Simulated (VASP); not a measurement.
# Ta2Ga (I4/mmm) in VASP: notebook

Runs on Ta2Ga. Level: PBE. Tasks: relaxation of cell and atoms, single point.

Everything below comes from runs of VASP 6.6.1. Logs are shortened: lines on timing, memory, paths and dates and some standing lists are left out, and cuts for length are marked.

### 1 The cell of the first run

It takes space group I4/mmm (No. 139, tetragonal). Conventional cell: a = 3.421 Å, b = 3.421 Å, c = 8.393 Å, α = 90.00°, β = 90.00°, γ = 90.00°. Within 3.7 Å of Ta (site symmetry 4mm) lie 9 Ta at 2.77 to 3.42 Å and 5 Ga at 2.79 to 2.81 Å. Ga (site symmetry 4/mmm) has 10 Ta at 2.79 to 2.81 Å and 4 Ga at 3.42 Å within 3.7 Å.

### 2 Relaxation of cell and atoms, PBE

INCAR reads:

```
  ALGO = Fast
  EDIFF = 1E-6
  EDIFFG = -0.04
  ENCUT = 600
  GGA = PE
  IBRION = 2
  ISIF = 3
  ISMEAR = 0
  LASPH = True
  LCHARG = False
  LREAL = False
  LWAVE = False
  NELM = 100
  NSW = 90
  PREC = Accurate
  SIGMA = 0.1
```

KPOINTS reads:

```
k-points
0
Gamma
  8 8 8
```

POSCAR reads:

```
Ta2Ga
1.0
   -1.7106941537      1.7106941537      4.1965465959
    1.7106941537     -1.7106941537      4.1965465959
    1.7106941537      1.7106941537     -4.1965465959
Ta Ga
2 1
Direct
    0.6650000000      0.6650000000      0.0000000000
    0.3350000000      0.3350000000      0.0000000000
    0.0000000000      0.0000000000      0.0000000000
```

Potentials or basis: VASP PAW PBE potentials, release 64 (Ta_pv, Ga_d).

Started as:

```sh
$ cat potpaw_PBE.64/Ta_pv/POTCAR potpaw_PBE.64/Ga_d/POTCAR > POTCAR
$ mpirun -np 1 vasp_std > vasp.out
```

OUTCAR:

```text
EDIFF = 1E-6
   EDIFFG = -0.04
   ENCUT = 600
   GGA = PE
   IBRION = 2
   ISIF = 3
   ISMEAR = 0
   LASPH = True
   LREAL = False
   NELM = 100
   NSW = 90
   PREC = Accurate

 ion  position               nearest neighbor table
   1  0.665  0.665  0.000-   2 2.77   3 2.79   3 2.79   3 2.79   3 2.79   2 2.81   2 2.81   2 2.81
                             2 2.81   3 2.81
   2  0.335  0.335  0.000-   1 2.77   3 2.79   3 2.79   3 2.79   3 2.79   1 2.81   1 2.81   1 2.81
                             1 2.81   3 2.81
   3  0.000  0.000  0.000-   1 2.79   2 2.79   1 2.79   2 2.79   1 2.79   2 2.79   2 2.79   1 2.79
                             1 2.81   2 2.81

  LATTYP: Found a body centered tetragonal cell.
 ALAT       =     3.4213883074
 C/A-ratio  =     2.4531250001

  Lattice vectors:

 A1 = (  -1.7106941537,   1.7106941537,   4.1965465959)
 A2 = (   1.7106941537,  -1.7106941537,   4.1965465959)
 A3 = (   1.7106941537,   1.7106941537,  -4.1965465959)

Analysis of symmetry for initial positions (statically):
=====================================================================
 Subroutine PRICEL returns:
 Original cell was already a primitive cell.

 Routine SETGRP: Setting up the symmetry group for a
 body centered tetragonal supercell.

 Subroutine GETGRP returns: Found 16 space group operations
 (whereof 16 operations were pure point group operations)
 out of a pool of 16 trial point group operations.

The static configuration has the point symmetry D_4h.

Analysis of symmetry for dynamics (positions and initial velocities):
=====================================================================
 Subroutine PRICEL returns:
 Original cell was already a primitive cell.

 Routine SETGRP: Setting up the symmetry group for a
 body centered tetragonal supercell.

 Subroutine GETGRP returns: Found 16 space group operations
 (whereof 16 operations were pure point group operations)
 out of a pool of 16 trial point group operations.

The dynamic configuration has the point symmetry D_4h.

 Subroutine INISYM returns: Found 16 space group operations
 (whereof 16 operations are pure point group operations),
 and found     1 'primitive' translations

----------------------------------------------------------------------------------------

                                     Primitive cell

  volume of cell :      49.1243

  direct lattice vectors                    reciprocal lattice vectors
    -1.710694154  1.710694154  4.196546596     0.000000000  0.292279014  0.119145585
     1.710694154 -1.710694154  4.196546596     0.292279014  0.000000000  0.119145585
     1.710694154  1.710694154 -4.196546596     0.292279014  0.292279014  0.000000000

  length of vectors
     4.843960395  4.843960395  4.843960395     0.315630626  0.315630626  0.413344945

  position of ions in fractional coordinates (direct lattice)
     0.665000000  0.665000000  0.000000000
     0.335000000  0.335000000  0.000000000
     0.000000000  0.000000000  0.000000000

  ion indices of the primitive-cell ions
   primitive index   ion index
                 1           1
                 2           2
                 3           3

----------------------------------------------------------------------------------------

 KPOINTS: k-points

Automatic generation of k-mesh.
 Grid dimensions read from file:
 generate k-points for:    8    8    8

 Generating k-lattice:

  Cartesian coordinates                     Fractional coordinates (reciprocal lattice)
     0.000000000  0.036534877  0.014893198     0.125000000  0.000000000 -0.000000000
     0.036534877  0.000000000  0.014893198     0.000000000  0.125000000 -0.000000000
     0.036534877  0.036534877  0.000000000     0.000000000  0.000000000  0.125000000

  Length of vectors
     0.039453828  0.039453828  0.051668118

  Shift w.r.t. Gamma in fractional coordinates (k-lattice)
     0.000000000  0.000000000  0.000000000

 Subroutine IBZKPT returns following result:
 ===========================================

 Found     59 irreducible k-points:

 Following reciprocal coordinates:
            Coordinates               Weight
  0.000000  0.000000  0.000000      1.000000
  0.125000  0.000000  0.000000      8.000000
  0.250000  0.000000  0.000000      8.000000
  0.375000 -0.000000  0.000000      8.000000
  0.500000  0.000000  0.000000      4.000000
  0.125000  0.125000  0.000000      8.000000
[... 16 lines left out ...]
  0.250000  0.125000  0.125000     16.000000
  0.375000  0.125000  0.125000      8.000000
 [... further k-points ...]
   k-points           NKPTS =     59   k-points in BZ     NKDIM =     59   number of bands    NBANDS=     21
   number of dos      NEDOS =    301   number of ions     NIONS =      3
   total plane-waves  NPLWV =  64000
   dimension x,y,z NGX =    40 NGY =   40 NGZ =   40
   dimension x,y,z NGXF=    80 NGYF=   80 NGZF=   80
   ions per type =               2   1
   NGX,Y,Z   is equivalent  to a cutoff of  13.73, 13.73, 13.73 a.u.
   NGXF,Y,Z  is equivalent  to a cutoff of  27.46, 27.46, 27.46 a.u.
 SYSTEM =  unknown system
   PREC   = accura    normal or accurate (medium, high low for compatibility)
   ISTART =      0    job   : 0-new  1-cont  2-samecut
   ICHARG =      2    charge: 1-file 2-atom 10-const
   ISPIN  =      1    spin polarized calculation?
   LNONCOLLINEAR =      F non collinear calculations
   LSORBIT =      F    spin-orbit coupling
   LASPH  =      T    aspherical Exc in radial PAW
   ENCUT  =  600.0 eV  44.10 Ry    6.64 a.u.   9.67  9.67  9.67*2*pi/ulx,y,z
   NELM   =    100;   NELMIN=  2; NELMDL= -5     # of ELM steps
   EDIFF  = 0.1E-05   stopping-criterion for ELM
   LREAL  =      F    real-space projection
   EDIFFG = -.4E-01   stopping-criterion for IOM
   NSW    =     90    number of steps for IOM
   IBRION =      2    ionic relax: 0-MD 1-quasi-New 2-CG
   NFREE  =      1    steps in history (QN), initial steepest desc. (CG)
   ISIF   =      3    stress and relaxation
   ISYM   =      2    0-nonsym 1-usesym 2-fastsym
   POTIM  = 0.5000    time-step for ionic-motion
   TEBEG  =    0.0;   TEEND  =   0.0 temperature during run
   PSTRESS=    0.0 pullay stress
   NELECT =      35.0000    total number of electrons
   NUPDOWN=      -1.0000    fix difference up-down
   EMIN   =  10.00;   EMAX   =-10.00  energy-range for DOS
   EFERMI =   0.00;   METHOD = LEGACY
   ISMEAR =     0;   SIGMA  =   0.10  broadening in eV -4-tet -1-fermi 0-gaus
   EFERMI_NEDOS =   21; number of points for ismear=-14 and -15
   IALGO  =     68    algorithm
   IMIX   =      4    mixing-type and parameters
     AMIX     =   0.40;   BMIX     =  1.00
     AMIX_MAG =   1.60;   BMIX_MAG =  1.00
  volume/ion in A,a.u.               =      16.37       110.50
  Fermi-wavevector in a.u.,A,eV,Ry     =   1.462172  2.763105 29.088551  2.137948
  Thomas-Fermi vector in A             =   2.578417
   LORBIT       =      0    0 simple, 1 ext, 2 COOP (PROOUT), +10 PAW based schemes
   GGA     = PE    functional components
   LHFCALC =     F    Hartree Fock is set to
   AEXX    =    0.0000 exact exchange contribution
   IVDW    =     0    specifies the selected vdW correction
   LEPSILON=     F    determine dielectric tensor
   LRPA    =     F    only Hartree local field effects (RPA)
 conjugate gradient relaxation of ions
 non-spin polarized calculation
 RMM-DIIS sequential band-by-band and
 Gauss-broadening in eV      SIGMA  =   0.10
  energy-cutoff  :      600.00
  volume of cell :       49.12
 maximum number of plane-waves:      1677
   NGX = 19   NGY = 19   NGZ = 19

--------------------------------------- Ionic step        1  -------------------------------------------

 number of electron      34.9999999 magnetization

 Free energy of the ion-electron system (eV)
  ---------------------------------------------------
  ext. energy  EPLUGINS =         0.00000000
  ---------------------------------------------------
  free energy    TOTEN  =       -26.74406089 eV

  energy without entropy =      -26.73008059  energy(sigma->0) =      -26.73707074

------------------------ aborting loop because EDIFF is reached ----------------------------------------

  FORCE on cell =-STRESS in cart. coord.  units (eV):
  Direction    XX          YY          ZZ          XY          YZ          ZX
  --------------------------------------------------------------------------------------
  -------------------------------------------------------------------------------------
  Total        2.4375245      2.4375245      5.7087973      0.0000000      0.0000000     -0.0000000
  in kB       79.4992068     79.4992068    186.1908870      0.0000000      0.0000000     -0.0000000
  external PRESSURE =     115.0631002 kB  Pullay stress =       0.0000000 kB
[... 133 lines left out ...]
  energy  without entropy=      -26.8572010207  energy(sigma->0) =      -26.86434738

--------------------------------------- Ionic step        5  -------------------------------------------

 number of electron      34.9999994 magnetization

 Free energy of the ion-electron system (eV)
  ---------------------------------------------------
  ext. energy  EPLUGINS =         0.00000000
  ---------------------------------------------------
  free energy    TOTEN  =       -26.88455871 eV

  energy without entropy =      -26.87144090  energy(sigma->0) =      -26.87799980

 E-fermi :   6.0807     XC(G=0): -12.4058

 val. band max:        6.0747376406   @ k =  -0.3750   0.3750   0.3750
 cond. band min:       6.0845492807   @ k =   0.5000   0.2500   0.0000
 fundamental gap:      0.0098116402
 Fermi energy:         6.0806575886

 k-point     1 :       0.0000    0.0000    0.0000
  band No.  band energies     occupation
      1     -28.2850      2.00000
      2     -28.1439      2.00000
      3     -28.1439      2.00000
      4     -27.7103      2.00000
      5     -27.7103      2.00000
      6     -27.6304      2.00000
[... 550 lines left out ...]
      5     -27.7315      2.00000
      6     -27.6263      2.00000
[... 13 lines left out ...]
     20       8.4659      0.00000
     21      10.1015      0.00000

 [... further k-points ...]

------------------------ aborting loop because EDIFF is reached ----------------------------------------

  FORCE on cell =-STRESS in cart. coord.  units (eV):
  Direction    XX          YY          ZZ          XY          YZ          ZX
  --------------------------------------------------------------------------------------
  -------------------------------------------------------------------------------------
  Total        0.0101906      0.0101906      0.0392756      0.0000000      0.0000000     -0.0000000
  in kB        0.3144300      0.3144300      1.2118404      0.0000000      0.0000000     -0.0000000
  external PRESSURE =       0.6135668 kB  Pullay stress =       0.0000000 kB
[... 18 lines left out ...]
  FREE ENERGIE OF THE ION-ELECTRON SYSTEM (eV)
  ---------------------------------------------------
  free  energy   TOTEN  =       -26.8845587100 eV

  energy  without entropy=      -26.8714408976  energy(sigma->0) =      -26.87799980

 reached required accuracy - stopping structural energy minimisation
```

It took 6.1 min on 1 thread of Intel Xeon Platinum 8559C (Emerald Rapids), shared host; peak memory 0.31 GiB.

What came out:

```yaml
Free_energy: -26.8846 eV
Relaxed_volume: 17.31 Å³/atom
Relaxed_cell: a = 5.023 Å, b = 5.023 Å, c = 5.023 Å, α = 139.99°, β = 139.99°, γ = 57.87°
Space_group_after_relaxing_to_0.1_Å: I4/mmm (No. 139)
Energy_gained_by_relaxing: 46.8 meV/atom
Ionic_steps: 5
Pressure_after_relaxing: 0.1 GPa
Largest_force_after_relaxing: 0.026 eV/Å
Band_gap_on_the_k_mesh: zero (an odd number of electrons rules out a gap without spin polarisation)
```

Forces on the atoms (eV/Å):
```
Ta   0.000  0.000  0.026
Ta   0.000  0.000 -0.026
Ga   0.000  0.000  0.000
```

The path:
```
step  energy change (eV)  largest force (eV/Å)  pressure (GPa)  volume (Å³)
   1              0.0000                0.0367           11.51        49.12
   2              0.1784                0.2976          -15.45        57.92
   3             -0.1273                0.0858           -1.29        52.39
   4             -0.1274                0.0827           -0.96        52.29
   5             -0.1405                0.0260            0.06        51.93
```

Final structure:
```
Ta Ga
1.0
    -1.71839    1.71839    4.39629
     1.71839   -1.71839    4.39629
     1.71839    1.71839   -4.39629
Ta Ga
2 1
Direct
  0.66530 0.66530 0.00000
  0.33470 0.33470 0.00000
  0.00000 0.00000 0.00000
```

Levels at points of the mesh, in eV from the Fermi level:
```tsv
k point	band 13	band 14	band 15	band 16	band 17	band 18	band 19	band 20	band 21
(0.00, 0.00, 0.00)	-3.77	-2.67	-1.07	-0.08	-0.08	0.55	0.65	1.38	1.38
(0.50, 0.00, 0.00)	-5.36	-3.16	-2.06	-1.16	-0.78	-0.14	1.79	2.36	3.28
(0.50, 0.50, 0.00)	-3.44	-3.37	-3.04	-0.82	-0.65	-0.44	2.20	2.78	3.79
(0.50, 0.50, 0.50)	-6.43	-3.09	-2.16	-0.30	-0.30	0.83	1.79	3.58	3.91
```

Caveat: spin-orbit coupling is left out, which moves the levels of the heavy elements.

(Part 1 of 2 ends here.)
